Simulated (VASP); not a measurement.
Input of a VASP 6.6.1 run:

The input POSCAR:

```
ZrVOs3
1.0
    4.0306963755      0.0000000000      0.0000000000
    0.0000000000      4.0306963755      0.0000000000
    0.0000000000      0.0000000000      4.0306963755
Zr V Os
1 1 3
Direct
    0.0000000000      0.0000000000      0.0000000000
    0.5000000000      0.5000000000      0.5000000000
    0.0000000000      0.5000000000      0.5000000000
    0.5000000000      0.0000000000      0.5000000000
    0.5000000000      0.5000000000      0.0000000000
```

The input INCAR.step1:

```
SYSTEM = ZrVOs3
PREC = Accurate
ENCUT = 620
ISMEAR = 0
SIGMA = 0.1
LREAL = .FALSE.
LASPH = .TRUE.
NELM = 120
GGA = PE
ALGO = Normal
EDIFF = 1E-5
LWAVE = .TRUE.
LCHARG = .FALSE.
GGA_COMPAT = .FALSE.
IBRION = 2
ISIF = 3
EDIFFG = -0.005
NELMIN = 4
NSW = 100
```

INCAR.step2

```
SYSTEM = ZrVOs3
PREC = Accurate
ENCUT = 620
EDIFF = 1E-7
ISMEAR = 0
SIGMA = 0.1
LREAL = .FALSE.
LASPH = .TRUE.
NELM = 120
ALGO = Normal
ISIF = 3
LWAVE = .FALSE.
LCHARG = .FALSE.
METAGGA = R2SCAN
LMIXTAU = .TRUE.
IBRION = 2
NSW = 90
EDIFFG = -0.04
ISTART = 1
GGA_COMPAT = .FALSE.
NELMIN = 4
```

Contents of KPOINTS:

```
Automatic mesh
0
G
  4 4 4
  0 0 0
```

Potentials or basis: VASP PAW PBE potentials, release 64 (Zr_sv, V_sv, Os_sv_GW).

Launch:

```console
$ cat potpaw_PBE.64/Zr_sv/POTCAR potpaw_PBE.64/V_sv/POTCAR potpaw_PBE.64/Os_sv_GW/POTCAR > POTCAR
$ cp INCAR.step1 INCAR
$ mpirun -np 1 vasp_std > vasp.out
$ cp INCAR.step2 INCAR
$ mpirun -np 1 vasp_std > vasp.out
```

Question: Predict the band gap on the k mesh.

Answer: Zero (an odd number of electrons rules out a gap without spin polarisation).

Question: What does it give for the relaxed cell?

Answer: a = 4.443 Å, b = 4.443 Å, c = 4.443 Å, α = 90.00°, β = 90.00°, γ = 90.00°.

Question: Estimate the relaxed volume.

Answer: 17.55 Å³/atom.

Final structure:
```
CELL_PARAMETERS angstrom
4.44339 0.00000 0.00000
0.00000 4.44339 0.00000
0.00000 0.00000 4.44339
ATOMIC_POSITIONS crystal
Zr 0.00000 0.00000 0.00000
V 0.50000 0.50000 0.50000
Os 0.00000 0.50000 0.50000
Os 0.50000 0.00000 0.50000
Os 0.50000 0.50000 0.00000
```

Caveat: the k points lie up to 0.35 Å⁻¹ apart in the final cell, too coarse for converged energies and pressures of a metal; the volume moved by over 15 % at a fixed basis, so the end points are rough; the PAW data sets were made with another functional, which shifts forces and pressure a little; spin-orbit coupling is left out, which moves the levels of the heavy elements.

Timing: the r2SCAN cell relaxation behind this (5 atoms in its input) took 82 min (wall time) on one MPI rank of Intel Xeon Platinum 8259CL (Skylake/Cascade Lake). The host was shared with other jobs, which can slow a run.
